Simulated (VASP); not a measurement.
# MnS (F-43m) in VASP: a series of runs

MnS is run at these levels: PBE; tasks: single point.

Everything below comes from runs of VASP 6.6.1. Logs are shortened: lines on timing, memory, paths and dates and some standing lists are left out, and cuts for length are marked.

## (1) The cell of the first run

It takes space group F-43m (No. 216, cubic). Conventional cell: a = 5.040 Å, b = 5.040 Å, c = 5.040 Å, α = 90.00°, β = 90.00°, γ = 90.00°. Mn (site symmetry -43m) has 4 S at 2.18 Å within 2.9 Å. S (site symmetry -43m) has 4 Mn at 2.18 Å within 2.9 Å.

## (2) Single point, PBE (16.00 Å³/atom)

The input, INCAR:

```
PREC = Accurate
ENCUT = 500
EDIFF = 1E-6
ISMEAR = 0
SIGMA = 0.05
LREAL = False
LASPH = True
NELM = 120
ALGO = Normal
ISIF = 2
LWAVE = False
LCHARG = True
GGA = PE
LELF = True
LVHAR = True
NBANDS = 16
GGA_COMPAT = False
```

The input, KPOINTS:

```
Automatic mesh
0
Gamma
  10 10 10
```

The input, POSCAR:

```
MnS
1.0
    0.0000000000      2.5200000000      2.5200000000
    2.5200000000      0.0000000000      2.5200000000
    2.5200000000      2.5200000000      0.0000000000
Mn S
1 1
Direct
    0.0000000000      0.0000000000      0.0000000000
    0.2500000000      0.2500000000      0.2500000000
```

Potentials or basis: VASP PAW PBE potentials, release 64 (Mn_pv, S).

On the command line:

```console
cat potpaw_PBE.64/Mn_pv/POTCAR potpaw_PBE.64/S/POTCAR > POTCAR
mpirun -np 1 vasp_std > vasp.out
```

OUTCAR:

```text
PREC = Accurate
   ENCUT = 500
   EDIFF = 1E-6
   ISMEAR = 0
   LREAL = False
   LASPH = True
   NELM = 120
   ISIF = 2
   GGA = PE

 ion  position               nearest neighbor table
   1  0.000  0.000  0.000-   2 2.18   2 2.18   2 2.18   2 2.18
   2  0.250  0.250  0.250-   1 2.18   1 2.18   1 2.18   1 2.18

  LATTYP: Found a face centered cubic cell.
 ALAT       =     5.0400000000

  Lattice vectors:

 A1 = (   0.0000000000,   2.5200000000,   2.5200000000)
 A2 = (   2.5200000000,   0.0000000000,   2.5200000000)
 A3 = (   2.5200000000,   2.5200000000,   0.0000000000)

Analysis of symmetry for initial positions (statically):
=====================================================================
 Subroutine PRICEL returns:
 Original cell was already a primitive cell.

 Routine SETGRP: Setting up the symmetry group for a
 face centered cubic supercell.

 Subroutine GETGRP returns: Found 24 space group operations
 (whereof 24 operations were pure point group operations)
 out of a pool of 48 trial point group operations.

The static configuration has the point symmetry T_d .

Analysis of symmetry for dynamics (positions and initial velocities):
=====================================================================
 Subroutine PRICEL returns:
 Original cell was already a primitive cell.

 Routine SETGRP: Setting up the symmetry group for a
 face centered cubic supercell.

 Subroutine GETGRP returns: Found 24 space group operations
 (whereof 24 operations were pure point group operations)
 out of a pool of 48 trial point group operations.

The dynamic configuration has the point symmetry T_d .

 Subroutine INISYM returns: Found 24 space group operations
 (whereof 24 operations are pure point group operations),
 and found     1 'primitive' translations

----------------------------------------------------------------------------------------

                                     Primitive cell

  volume of cell :      32.0060

  direct lattice vectors                    reciprocal lattice vectors
     0.000000000  2.520000000  2.520000000    -0.198412698  0.198412698  0.198412698
     2.520000000  0.000000000  2.520000000     0.198412698 -0.198412698  0.198412698
     2.520000000  2.520000000  0.000000000     0.198412698  0.198412698 -0.198412698

  length of vectors
     3.563818177  3.563818177  3.563818177     0.343660875  0.343660875  0.343660875

  position of ions in fractional coordinates (direct lattice)
     0.000000000  0.000000000  0.000000000
     0.250000000  0.250000000  0.250000000

  ion indices of the primitive-cell ions
   primitive index   ion index
                 1           1
                 2           2

----------------------------------------------------------------------------------------

 KPOINTS: Automatic mesh

Automatic generation of k-mesh.
 Grid dimensions read from file:
 generate k-points for:   10   10   10

 Generating k-lattice:

  Cartesian coordinates                     Fractional coordinates (reciprocal lattice)
    -0.019841270  0.019841270  0.019841270     0.100000000  0.000000000  0.000000000
     0.019841270 -0.019841270  0.019841270     0.000000000  0.100000000  0.000000000
     0.019841270  0.019841270 -0.019841270     0.000000000  0.000000000  0.100000000

  Length of vectors
     0.034366087  0.034366087  0.034366087

  Shift w.r.t. Gamma in fractional coordinates (k-lattice)
     0.000000000  0.000000000  0.000000000

 Subroutine IBZKPT returns following result:
 ===========================================

 Found     47 irreducible k-points:

 Following reciprocal coordinates:
            Coordinates               Weight
  0.000000  0.000000  0.000000      1.000000
  0.100000  0.000000  0.000000      8.000000
  0.200000  0.000000  0.000000      8.000000
  0.300000  0.000000  0.000000      8.000000
  0.400000  0.000000  0.000000      8.000000
  0.500000  0.000000  0.000000      4.000000
[... 16 lines left out ...]
  0.300000  0.300000  0.000000      6.000000
  0.400000  0.300000  0.000000     24.000000
 [... further k-points ...]
   k-points           NKPTS =     47   k-points in BZ     NKDIM =     47   number of bands    NBANDS=     16
   number of dos      NEDOS =    301   number of ions     NIONS =      2
   total plane-waves  NPLWV =  21952
   dimension x,y,z NGX =    28 NGY =   28 NGZ =   28
   dimension x,y,z NGXF=    56 NGYF=   56 NGZF=   56
   ions per type =               1   1
   NGX,Y,Z   is equivalent  to a cutoff of  13.06, 13.06, 13.06 a.u.
   NGXF,Y,Z  is equivalent  to a cutoff of  26.12, 26.12, 26.12 a.u.
 SYSTEM =  unknown system
   PREC   = accura    normal or accurate (medium, high low for compatibility)
   ISTART =      0    job   : 0-new  1-cont  2-samecut
   ICHARG =      2    charge: 1-file 2-atom 10-const
   ISPIN  =      1    spin polarized calculation?
   LNONCOLLINEAR =      F non collinear calculations
   LSORBIT =      F    spin-orbit coupling
   LASPH  =      T    aspherical Exc in radial PAW
   ENCUT  =  500.0 eV  36.75 Ry    6.06 a.u.   6.50  6.50  6.50*2*pi/ulx,y,z
   NELM   =    120;   NELMIN=  2; NELMDL= -5     # of ELM steps
   EDIFF  = 0.1E-05   stopping-criterion for ELM
   LREAL  =      F    real-space projection
   EDIFFG = 0.1E-04   stopping-criterion for IOM
   NSW    =      0    number of steps for IOM
   IBRION =     -1    ionic relax: 0-MD 1-quasi-New 2-CG
   NFREE  =      0    steps in history (QN), initial steepest desc. (CG)
   ISIF   =      2    stress and relaxation
   ISYM   =      2    0-nonsym 1-usesym 2-fastsym
   POTIM  = 0.5000    time-step for ionic-motion
   TEBEG  =    0.0;   TEEND  =   0.0 temperature during run
   PSTRESS=    0.0 pullay stress
   NELECT =      19.0000    total number of electrons
   NUPDOWN=      -1.0000    fix difference up-down
   EMIN   =  10.00;   EMAX   =-10.00  energy-range for DOS
   EFERMI =   0.00;   METHOD = LEGACY
   ISMEAR =     0;   SIGMA  =   0.05  broadening in eV -4-tet -1-fermi 0-gaus
   EFERMI_NEDOS =   21; number of points for ismear=-14 and -15
   IALGO  =     38    algorithm
   IMIX   =      4    mixing-type and parameters
     AMIX     =   0.40;   BMIX     =  1.00
     AMIX_MAG =   1.60;   BMIX_MAG =  1.00
  volume/ion in A,a.u.               =      16.00       107.99
  Fermi-wavevector in a.u.,A,eV,Ry     =   1.375885  2.600046 25.756641  1.893060
  Thomas-Fermi vector in A             =   2.501180
   LORBIT       =      0    0 simple, 1 ext, 2 COOP (PROOUT), +10 PAW based schemes
   GGA     = PE    functional components
   LHFCALC =     F    Hartree Fock is set to
   AEXX    =    0.0000 exact exchange contribution
   IVDW    =     0    specifies the selected vdW correction
   LEPSILON=     F    determine dielectric tensor
   LRPA    =     F    only Hartree local field effects (RPA)
 non-spin polarized calculation
 Gauss-broadening in eV      SIGMA  =   0.05
  energy-cutoff  :      500.00
  volume of cell :       32.01
 maximum number of plane-waves:       869
 NGX is ok and might be reduce to    28

 number of electron      19.0000012 magnetization

 Free energy of the ion-electron system (eV)
  ---------------------------------------------------
  ext. energy  EPLUGINS =         0.00000000
  ---------------------------------------------------
  free energy    TOTEN  =       -13.66240259 eV

  energy without entropy =      -13.65770905  energy(sigma->0) =      -13.66005582

 E-fermi :   6.7750     XC(G=0): -10.9553

 val. band max:        6.7658485398   @ k =  -0.4000   0.4000   0.2000
 cond. band min:       6.7788261723   @ k =   0.5000   0.3000   0.1000
 fundamental gap:      0.0129776325
 Fermi energy:         6.7750170290

 k-point     1 :       0.0000    0.0000    0.0000
  band No.  band energies     occupation
      1     -40.8850      2.00000
      2     -40.8850      2.00000
      3     -40.8850      2.00000
      4      -8.2063      2.00000
      5       2.3096      2.00000
      6       2.3096      2.00000
[... 8 lines left out ...]
     15      14.5566      0.00000
     16      14.5566      0.00000

 k-point     2 :       0.1000    0.0000    0.0000
  band No.  band energies     occupation
      1     -40.8867      2.00000
      2     -40.8852      2.00000
      3     -40.8852      2.00000
      4      -8.1113      2.00000
      5       2.1093      2.00000
      6       2.3410      2.00000
[... 8 lines left out ...]
     15      14.7672      0.00000
     16      14.7672      0.00000

 k-point     3 :       0.2000    0.0000    0.0000
  band No.  band energies     occupation
      1     -40.8917      2.00000
      2     -40.8859      2.00000
      3     -40.8859      2.00000
      4      -7.8498      2.00000
      5       1.6189      2.00000
      6       2.4175      2.00000
[... 8 lines left out ...]
     15      15.1829      0.00000
     16      15.1829      0.00000

 k-point     4 :       0.3000    0.0000    0.0000
  band No.  band energies     occupation
      1     -40.8979      2.00000
      2     -40.8869      2.00000
      3     -40.8869      2.00000
      4      -7.4962      2.00000
      5       1.0513      2.00000
      6       2.4984      2.00000
[... 8 lines left out ...]
     15      15.3585      0.00000
     16      15.3585      0.00000
[... 324 lines left out ...]
 k-point    22 :      -0.2000    0.2000    0.0000
  band No.  band energies     occupation
      1     -40.8972      2.00000
      2     -40.8905      2.00000
      3     -40.8869      2.00000
      4      -7.3777      2.00000
      5       1.1748      2.00000
      6       2.1961      2.00000
[... 8 lines left out ...]
     15      15.0954      0.00000
     16      15.7003      0.00000

 k-point    23 :       0.3000    0.3000    0.0000
  band No.  band energies     occupation
      1     -40.8979      2.00000
      2     -40.8898      2.00000
      3     -40.8898      2.00000
      4      -7.2608      2.00000
      5       0.9373      2.00000
      6       2.6056      2.00000
[... 8 lines left out ...]
     15      17.4139      0.00000
     16      17.7460      0.00000

 k-point    24 :       0.4000    0.3000    0.0000
  band No.  band energies     occupation
      1     -40.9006      2.00000
      2     -40.8912      2.00000
      3     -40.8906      2.00000
      4      -7.0119      2.00000
      5       0.7396      2.00000
      6       2.5777      2.00000
[... 8 lines left out ...]
     15      17.3026      0.00000
     16      18.0158      0.00000

 [... further k-points ...]

------------------------ aborting loop because EDIFF is reached ----------------------------------------

  FORCE on cell =-STRESS in cart. coord.  units (eV):
  Direction    XX          YY          ZZ          XY          YZ          ZX
  --------------------------------------------------------------------------------------
  -------------------------------------------------------------------------------------
  Total       -0.8886626     -0.8886626     -0.8886626      0.0000000      0.0000000     -0.0000000
  in kB      -44.4852347    -44.4852347    -44.4852347      0.0000000      0.0000000     -0.0000000
  external PRESSURE =     -44.4852347 kB  Pullay stress =       0.0000000 kB

 VOLUME and BASIS-vectors are now :
 -----------------------------------------------------------------------------
  energy-cutoff  :      500.00
  volume of cell :       32.01
      direct lattice vectors                 reciprocal lattice vectors
     0.000000000  2.520000000  2.520000000    -0.198412698  0.198412698  0.198412698
     2.520000000  0.000000000  2.520000000     0.198412698 -0.198412698  0.198412698
     2.520000000  2.520000000  0.000000000     0.198412698  0.198412698 -0.198412698

 POSITION                                       TOTAL-FORCE (eV/Angst)
 -----------------------------------------------------------------------------------
      0.00000      0.00000      0.00000        -0.000000      0.000000      0.000000
      1.26000      1.26000      1.26000         0.000000     -0.000000     -0.000000
 -----------------------------------------------------------------------------------
    total drift:                                0.000001      0.000001      0.000001

  FREE ENERGIE OF THE ION-ELECTRON SYSTEM (eV)
  ---------------------------------------------------
  free  energy   TOTEN  =       -13.6624025931 eV

  energy  without entropy=      -13.6577090489  energy(sigma->0) =      -13.66005582
```

Run time: 38 s. Hardware: 1 thread of Intel Xeon 8259CL, shared host; peak memory 0.17 GiB.

What came out:

```yaml
Free_energy: -13.6624 eV
Pressure: -4.4 GPa
Band_gap_on_the_k_mesh: zero (an odd number of electrons rules out a gap without spin polarisation)
```

Caveat: the cell stands under tension; an odd number of electrons without spin polarisation forces a metal; a magnetic or distorted state may lie lower; the run has no spin polarisation; semilocal functionals often make such compounds metallic where correlation or magnetic order opens a gap, which also shifts bond lengths. With open d or f shells a metallic result of PBE can be an artefact of self-interaction; +U or a hybrid may open a gap.

(Part 1 of 2 ends here.)
